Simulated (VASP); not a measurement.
# Mg5Te2 (R-3m) in VASP: relaxation of cell and atoms with PBE

Aim: the relaxation of cell and atoms of Mg5Te2 with PBE.

Everything below comes from runs of VASP 6.6.1. Logs are shortened: lines on timing, memory, paths and dates and some standing lists are left out, and cuts for length are marked.

**1. The cell of the first run**

It takes space group R-3m (No. 166, trigonal). Conventional cell: a = 6.870 Å, b = 6.870 Å, c = 13.238 Å, α = 90.00°, β = 90.00°, γ = 120.00°. Within 3.3 Å of Mg (site symmetry -3m) lie 2 Te at 2.49 Å. Mg (site symmetry 2/m) has 2 Te at 2.76 Å and 8 Mg at 2.97 to 3.44 Å within 3.6 Å. Mg (site symmetry -3m) has 6 Mg at 2.97 Å and 8 Te at 3.98 to 4.12 Å within 4.2 Å. Te (site symmetry 3m) has 4 Mg at 2.49 to 2.76 Å within 3.3 Å.

The cell was generated, and may not be a known phase.

**2. Relaxation of cell and atoms, PBE**

The input, INCAR:

```
ALGO = Normal
EDIFF = 1E-7
EDIFFG = -0.08
ENCUT = 600
GGA = PE
GGA_COMPAT = False
IBRION = 2
ISIF = 3
ISMEAR = 0
LASPH = True
LCHARG = False
LREAL = False
LWAVE = False
NELM = 120
NELMIN = 4
NSW = 36
PREC = Accurate
SIGMA = 0.2
```

The input, KPOINTS:

```
k-points
0
Gamma
  3 3 3
```

The input, POSCAR:

```
Mg5Te2
1.0
    3.4352129200      1.9833211000      4.4126757100
   -3.4352129200      1.9833211000      4.4126757100
    0.0000000000     -3.9666422100      4.4126757100
Mg Te
5 2
Direct
    0.5000000000      0.5000000000      0.5000000000
    0.0000000000      0.0000000000      0.5000000000
    0.5000000000      0.0000000000      0.0000000000
    0.0000000000      0.5000000000      0.0000000000
    0.0000000000      0.0000000000      0.0000000000
    0.3115829700      0.3115829700      0.3115829700
    0.6884170300      0.6884170300      0.6884170300
```

Potentials or basis: VASP PAW PBE potentials, release 64 (Mg, Te).

Launch:

```sh
> cat potpaw_PBE.64/Mg/POTCAR potpaw_PBE.64/Te/POTCAR > POTCAR
> mpirun -np 1 vasp_std > vasp.out
```

OUTCAR:

```text
EDIFF = 1E-7
   EDIFFG = -0.08
   ENCUT = 600
   GGA = PE
   IBRION = 2
   ISIF = 3
   ISMEAR = 0
   LASPH = True
   LREAL = False
   NELM = 120
   NELMIN = 4
   NSW = 36
   PREC = Accurate

 ion  position               nearest neighbor table
   1  0.500  0.500  0.500-   6 2.49   7 2.49   3 3.44   4 3.44   3 3.44   4 3.44   2 3.44   2 3.44

   2  0.000  0.000  0.500-   6 2.76   7 2.76   5 2.97   5 2.97   4 3.44   3 3.44   4 3.44   3 3.44
                             1 3.44   1 3.44
   3  0.500  0.000  0.000-   6 2.76   7 2.76   5 2.97   5 2.97   2 3.44   1 3.44   2 3.44   1 3.44
                             4 3.44   4 3.44
   4  0.000  0.500  0.000-   6 2.76   7 2.76   5 2.97   5 2.97   2 3.44   2 3.44   1 3.44   1 3.44
                             3 3.44   3 3.44
   5  0.000  0.000  0.000-   3 2.97   4 2.97   4 2.97   3 2.97   2 2.97   2 2.97
   6  0.312  0.312  0.312-   1 2.49   2 2.76   3 2.76   4 2.76
   7  0.688  0.688  0.688-   1 2.49   2 2.76   3 2.76   4 2.76

  LATTYP: Found a trigonal (rhomboedric) cell.
 ALAT       =     5.9334608209
 COS(alpha) =     0.3296198311

  Lattice vectors:

 A1 = (   3.4352129200,   1.9833211000,   4.4126757100)
 A2 = (  -3.4352129200,   1.9833211000,   4.4126757100)
 A3 = (   0.0000000000,  -3.9666422100,   4.4126757100)

Analysis of symmetry for initial positions (statically):
=====================================================================
 Subroutine PRICEL returns:
 Original cell was already a primitive cell.

 Routine SETGRP: Setting up the symmetry group for a
 trigonal (rhombohedral) supercell.

 Subroutine GETGRP returns: Found 12 space group operations
 (whereof 12 operations were pure point group operations)
 out of a pool of 12 trial point group operations.

The static configuration has the point symmetry D_3d.

Analysis of symmetry for dynamics (positions and initial velocities):
=====================================================================
 Subroutine PRICEL returns:
 Original cell was already a primitive cell.

 Routine SETGRP: Setting up the symmetry group for a
 trigonal (rhombohedral) supercell.

 Subroutine GETGRP returns: Found 12 space group operations
 (whereof 12 operations were pure point group operations)
 out of a pool of 12 trial point group operations.

The dynamic configuration has the point symmetry D_3d.

 Subroutine INISYM returns: Found 12 space group operations
 (whereof 12 operations are pure point group operations),
 and found     1 'primitive' translations

----------------------------------------------------------------------------------------

                                     Primitive cell

  volume of cell :     180.3848

  direct lattice vectors                    reciprocal lattice vectors
     3.435212920  1.983321100  4.412675710     0.145551386  0.084034132  0.075539957
    -3.435212920  1.983321100  4.412675710    -0.145551386  0.084034132  0.075539957
     0.000000000 -3.966642210  4.412675710     0.000000000 -0.168068263  0.075539957

  length of vectors
     5.933460821  5.933460821  5.933460823     0.184264012  0.184264012  0.184264012

  position of ions in fractional coordinates (direct lattice)
     0.500000000  0.500000000  0.500000000
     0.000000000  0.000000000  0.500000000
     0.500000000  0.000000000  0.000000000
     0.000000000  0.500000000  0.000000000
     0.000000000  0.000000000  0.000000000
     0.311582970  0.311582970  0.311582970
     0.688417030  0.688417030  0.688417030

  ion indices of the primitive-cell ions
   primitive index   ion index
                 1           1
                 2           2
                 3           3
                 4           4
                 5           5
                 6           6
                 7           7

----------------------------------------------------------------------------------------

 KPOINTS: k-points

Automatic generation of k-mesh.
 Grid dimensions read from file:
 generate k-points for:    3    3    3

 Generating k-lattice:

  Cartesian coordinates                     Fractional coordinates (reciprocal lattice)
     0.048517129  0.028011377  0.025179986     0.333333333  0.000000000  0.000000000
    -0.048517129  0.028011377  0.025179986     0.000000000  0.333333333  0.000000000
     0.000000000 -0.056022754  0.025179986    -0.000000000 -0.000000000  0.333333333

  Length of vectors
     0.061421337  0.061421337  0.061421337

  Shift w.r.t. Gamma in fractional coordinates (k-lattice)
     0.000000000  0.000000000  0.000000000

 Subroutine IBZKPT returns following result:
 ===========================================

 Found      6 irreducible k-points:

 Following reciprocal coordinates:
            Coordinates               Weight
  0.000000  0.000000  0.000000      1.000000
  0.333333 -0.000000  0.000000      6.000000
  0.333333  0.333333  0.000000      6.000000
 -0.333333  0.333333  0.000000      6.000000
  0.333333  0.333333  0.333333      2.000000
 -0.333333  0.333333  0.333333      6.000000
   k-points           NKPTS =      6   k-points in BZ     NKDIM =      6   number of bands    NBANDS=     15
   number of dos      NEDOS =    301   number of ions     NIONS =      7
   total plane-waves  NPLWV = 110592
   dimension x,y,z NGX =    48 NGY =   48 NGZ =   48
   dimension x,y,z NGXF=    96 NGYF=   96 NGZF=   96
   ions per type =               5   2
   NGX,Y,Z   is equivalent  to a cutoff of  13.45, 13.45, 13.45 a.u.
   NGXF,Y,Z  is equivalent  to a cutoff of  26.90, 26.90, 26.90 a.u.
 SYSTEM =  unknown system
   PREC   = accura    normal or accurate (medium, high low for compatibility)
   ISTART =      0    job   : 0-new  1-cont  2-samecut
   ICHARG =      2    charge: 1-file 2-atom 10-const
   ISPIN  =      1    spin polarized calculation?
   LNONCOLLINEAR =      F non collinear calculations
   LSORBIT =      F    spin-orbit coupling
   LASPH  =      T    aspherical Exc in radial PAW
   ENCUT  =  600.0 eV  44.10 Ry    6.64 a.u.  11.85 11.85 11.85*2*pi/ulx,y,z
   NELM   =    120;   NELMIN=  4; NELMDL= -5     # of ELM steps
   EDIFF  = 0.1E-06   stopping-criterion for ELM
   LREAL  =      F    real-space projection
   EDIFFG = -.8E-01   stopping-criterion for IOM
   NSW    =     36    number of steps for IOM
   IBRION =      2    ionic relax: 0-MD 1-quasi-New 2-CG
   NFREE  =      1    steps in history (QN), initial steepest desc. (CG)
   ISIF   =      3    stress and relaxation
   ISYM   =      2    0-nonsym 1-usesym 2-fastsym
   POTIM  = 0.5000    time-step for ionic-motion
   TEBEG  =    0.0;   TEEND  =   0.0 temperature during run
   PSTRESS=    0.0 pullay stress
   NELECT =      22.0000    total number of electrons
   NUPDOWN=      -1.0000    fix difference up-down
   EMIN   =  10.00;   EMAX   =-10.00  energy-range for DOS
   EFERMI =   0.00;   METHOD = LEGACY
   ISMEAR =     0;   SIGMA  =   0.20  broadening in eV -4-tet -1-fermi 0-gaus
   EFERMI_NEDOS =   21; number of points for ismear=-14 and -15
   IALGO  =     38    algorithm
   IMIX   =      4    mixing-type and parameters
     AMIX     =   0.40;   BMIX     =  1.00
     AMIX_MAG =   1.60;   BMIX_MAG =  1.00
  volume/ion in A,a.u.               =      25.77       173.90
  Fermi-wavevector in a.u.,A,eV,Ry     =   0.811862  1.534197  8.967879  0.659120
  Thomas-Fermi vector in A             =   1.921300
   LORBIT       =      0    0 simple, 1 ext, 2 COOP (PROOUT), +10 PAW based schemes
   GGA     = PE    functional components
   LHFCALC =     F    Hartree Fock is set to
   AEXX    =    0.0000 exact exchange contribution
   IVDW    =     0    specifies the selected vdW correction
   LEPSILON=     F    determine dielectric tensor
   LRPA    =     F    only Hartree local field effects (RPA)
 conjugate gradient relaxation of ions
 non-spin polarized calculation
 Gauss-broadening in eV      SIGMA  =   0.20
  energy-cutoff  :      600.00
  volume of cell :      180.38
 maximum number of plane-waves:      6045
   NGX = 23   NGY = 23   NGZ = 23

--------------------------------------- Ionic step        1  -------------------------------------------

 number of electron      22.0000000 magnetization

 Free energy of the ion-electron system (eV)
  ---------------------------------------------------
  ext. energy  EPLUGINS =         0.00000000
  ---------------------------------------------------
  free energy    TOTEN  =       -13.15937669 eV

  energy without entropy =      -13.05629857  energy(sigma->0) =      -13.10783763

------------------------ aborting loop because EDIFF is reached ----------------------------------------

  FORCE on cell =-STRESS in cart. coord.  units (eV):
  Direction    XX          YY          ZZ          XY          YZ          ZX
  --------------------------------------------------------------------------------------
  -------------------------------------------------------------------------------------
  Total        1.6304463      1.6304463     19.5983598      0.0000000     -0.0000000      0.0000000
  in kB       14.4816190     14.4816190    174.0725747      0.0000000     -0.0000001      0.0000000
  external PRESSURE =      67.6786043 kB  Pullay stress =       0.0000000 kB

 VOLUME and BASIS-vectors are now :
 -----------------------------------------------------------------------------
  energy-cutoff  :      600.00
  volume of cell :      180.38
      direct lattice vectors                 reciprocal lattice vectors
     3.435212920  1.983321100  4.412675710     0.145551386  0.084034132  0.075539957
    -3.435212920  1.983321100  4.412675710    -0.145551386  0.084034132  0.075539957
     0.000000000 -3.966642210  4.412675710     0.000000000 -0.168068263  0.075539957
[... 206 lines left out ...]
 POSITION                                       TOTAL-FORCE (eV/Angst)
 -----------------------------------------------------------------------------------
      0.00000     -0.00000      7.77287         0.000000      0.000000      0.000000
     -0.00000     -1.86138      2.59096         0.000000      0.000000      0.000000
      1.61201     -2.79208      7.77287         0.000000      0.000000      0.000000
     -1.61201     -2.79208      7.77287        -0.000000      0.000000      0.000000
     -0.00000     -3.72277      5.18191         0.000000      0.000000     -0.000000
      0.00000     -0.00000      4.76052         0.000000     -0.000000      0.127276
      0.00000     -0.00000     10.78521         0.000000      0.000000     -0.127276
 -----------------------------------------------------------------------------------
    total drift:                               -0.000000      0.000000     -0.000000

  FREE ENERGIE OF THE ION-ELECTRON SYSTEM (eV)
  ---------------------------------------------------
  free  energy   TOTEN  =       -14.5847473963 eV

  energy  without entropy=      -14.4736881130  energy(sigma->0) =      -14.52921775

--------------------------------------- Ionic step        7  -------------------------------------------

 number of electron      21.9999999 magnetization

 Free energy of the ion-electron system (eV)
  ---------------------------------------------------
  ext. energy  EPLUGINS =         0.00000000
  ---------------------------------------------------
  free energy    TOTEN  =       -14.59960655 eV

  energy without entropy =      -14.48192125  energy(sigma->0) =      -14.54076390

 E-fermi :   3.5137     XC(G=0):  -8.5746

 val. band max:        3.4584092570   @ k =  -0.3333   0.3333   0.3333
 cond. band min:       3.5153850177   @ k =   0.3333  -0.0000   0.0000
 fundamental gap:      0.0569757606
 Fermi energy:         3.5137214854

 k-point     1 :       0.0000    0.0000    0.0000
  band No.  band energies     occupation
      1      -7.9164      2.00000
      2      -6.8319      2.00000
      3      -0.7842      2.00000
      4       0.0181      2.00000
      5       0.2107      2.00000
      6       0.2107      2.00000
      7       0.6939      2.00000
      8       1.6600      2.00000
      9       1.6600      2.00000
     10       2.4938      2.00000
     11       2.8309      2.00000
     12       2.8309      2.00000
     13       2.8524      2.00000
     14       4.2434      0.00000
     15       4.2434      0.00000
[... 110 lines left out ...]
 POSITION                                       TOTAL-FORCE (eV/Angst)
 -----------------------------------------------------------------------------------
     -0.00000     -0.00000      7.93787         0.000000     -0.000000      0.000000
     -0.00000     -1.85339      2.64596         0.000000      0.000000     -0.000000
      1.60509      0.92670      2.64596         0.000000      0.000000      0.000000
     -1.60509      0.92670      2.64596        -0.000000     -0.000000      0.000000
     -0.00000      0.00000      0.00000         0.000000     -0.000000     -0.000000
     -0.00000     -0.00000      4.86471        -0.000000     -0.000000      0.015570
     -0.00000     -0.00000     11.01104         0.000000      0.000000     -0.015570
 -----------------------------------------------------------------------------------
    total drift:                                0.000000     -0.000000     -0.000000

  FREE ENERGIE OF THE ION-ELECTRON SYSTEM (eV)
  ---------------------------------------------------
  free  energy   TOTEN  =       -14.5996065457 eV

  energy  without entropy=      -14.4819212500  energy(sigma->0) =      -14.54076390

 reached required accuracy - stopping structural energy minimisation
```

Wall time 3.6 min (1 thread of Intel Xeon 8481C, shared host); peak memory 0.34 GiB.

Results:

| Item | Value |
| --- | --- |
| Free energy | -14.5996 eV |
| Relaxed volume | 26.99 Å³/atom |
| Relaxed cell | a = 6.461 Å, b = 6.461 Å, c = 6.461 Å, α = 59.58°, β = 59.58°, γ = 59.58° |
| Space group after relaxing (to 0.1 Å) | R-3m (No. 166) |
| Energy gained by relaxing | 205.7 meV/atom |
| Ionic steps | 7 |
| Pressure after relaxing | -0.1 GPa |
| Largest force after relaxing | 0.016 eV/Å |
| Band gap on the k mesh | zero (bands 11 and 12 overlap by 0.71 eV) |

Forces in eV/Å, atoms in the order of the input:
```
Mg   0.000  0.000  0.000
Mg   0.000  0.000  0.000
Mg   0.000  0.000  0.000
Mg   0.000  0.000  0.000
Mg   0.000  0.000  0.000
Te   0.000  0.000  0.016
Te   0.000  0.000 -0.016
```

Stress tensor (GPa, compression positive):
```
-0.07  0.00  0.00
 0.00 -0.07  0.00
 0.00  0.00 -0.14
```

The path:
| step | energy change (eV) | largest force (eV/Å) | pressure (GPa) | volume (Å³) |
| --- | --- | --- | --- | --- |
| 1 | 0.0000 | 0.5285 | 6.77 | 180.38 |
| 2 | -1.1631 | 0.2931 | -1.53 | 209.38 |
| 3 | -1.1631 | 0.2922 | -1.52 | 209.31 |
| 4 | -1.2938 | 0.1910 | -1.05 | 202.54 |
| 5 | -1.4142 | 0.0068 | 0.05 | 191.51 |
| 6 | -1.4254 | 0.1273 | 0.71 | 186.58 |
| 7 | -1.4402 | 0.0156 | -0.09 | 188.91 |

Final structure:
```
Mg Te
1.0
     3.21017    1.85339    5.29191
    -3.21017    1.85339    5.29191
     0.00000   -3.70679    5.29191
Mg Te
5 2
Direct
  0.50000 0.50000 0.50000
  0.00000 0.00000 0.50000
  0.50000 0.00000 0.00000
  0.00000 0.50000 0.00000
  0.00000 0.00000 0.00000
  0.30642 0.30642 0.30642
  0.69358 0.69358 0.69358
```

Levels at points of the mesh, in eV from the Fermi level:
| k point | band 7 | band 8 | band 9 | band 10 | band 11 | band 12 | band 13 | band 14 | band 15 |
| --- | --- | --- | --- | --- | --- | --- | --- | --- | --- |
| (0.00, 0.00, 0.00) | -2.82 | -1.85 | -1.85 | -1.02 | -0.68 | -0.68 | -0.66 | 0.73 | 0.73 |

Caveat: the k points lie up to 0.40 Å⁻¹ apart in the final cell, too coarse for converged energies and pressures of a metal; semilocal functionals underestimate gaps, and a narrow one can read as zero; spin-orbit coupling is left out, which moves the levels of the heavy elements.

The gap in the log of VASP goes by the Fermi energy; the results here count the filled bands.